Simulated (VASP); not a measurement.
A run of VASP 6.6.1 is set up as follows.

File INCAR:

```
ALGO     = Normal         # electronic algorithm
EDIFF    = 1E-6           # SCF threshold, eV
ENCUT    = 700            # plane-wave cutoff, eV
GGA      = RE             # functional
GGA_COMPAT= F            
ISIF     = 2              # what is computed and relaxed
ISMEAR   = 0              # smearing method
ISPIN    = 2              # spin polarisation
IVDW     = 12             # dispersion correction
LASPH    = T              # aspherical terms in the spheres
LCHARG   = F              # write CHGCAR
LDAU     = T              # DFT+U
LDAUJ    = 0 0          
LDAUL    = 2 -1           # shell
LDAUPRINT= 1            
LDAUTYPE = 2            
LDAUU    = 3.9 0          # U, eV
LMAXMIX  = 4              # l up to which the mixer works
LORBIT   = 11             # projections on sites
LREAL    = F              # projectors in reciprocal space
LWAVE    = F              # write WAVECAR
MAGMOM   = 2.91 2.91 0 0 0 0 # initial moments
NBANDS   = 40             # bands
NELM     = 200            # most SCF steps
PREC     = Accurate       # precision mode
SIGMA    = 0.05           # smearing width, eV
```

File KPOINTS:

```
k-points
0
Gamma
  6 6 8
```

Contents of POSCAR:

```
MnO2
1.0
    4.3710957440      0.0000000000      0.0000000000
    0.0000000000      4.3710957440      0.0000000000
    0.0000000000      0.0000000000      2.9038057139
Mn O
2 4
Direct
    0.0000000000      0.0000000000      0.0000000000
    0.5000000000      0.5000000000      0.5000000000
    0.3051836246      0.3051836246      0.0000000000
    0.1948163754      0.8051836246      0.5000000000
    0.6948163754      0.6948163754      0.0000000000
    0.8051836246      0.1948163754      0.5000000000
```

Potentials or basis: VASP PAW PBE potentials, release 64 (Mn_sv, O).

The run is started by

```sh
$ cat potpaw_PBE.64/Mn_sv/POTCAR potpaw_PBE.64/O/POTCAR > POTCAR
$ mpirun -np 1 vasp_std > vasp.out
```

(1) Estimate the site moments.

(2) Estimate the net moment.

(3) Estimate the band gap on the k mesh.

(4) What does it give for the largest force?

Answers

(1) Mn +2.93; O -0.02 μB.

(2) 6.01 μB per cell.

(3) zero (filled and empty bands overlap).

(4) 0.007 eV/Å.

Caveat: the PAW data sets were made with another functional, which shifts forces and pressure a little; the run started ferromagnetic, and an antiferromagnetic order may lie lower in energy.

The revPBE+D3(BJ)+U single point behind this (6 atoms in its input) took 4 min of wall time on one MPI rank of Intel Xeon Platinum 8488C (Sapphire Rapids). The host was shared with other jobs, which can slow a run.
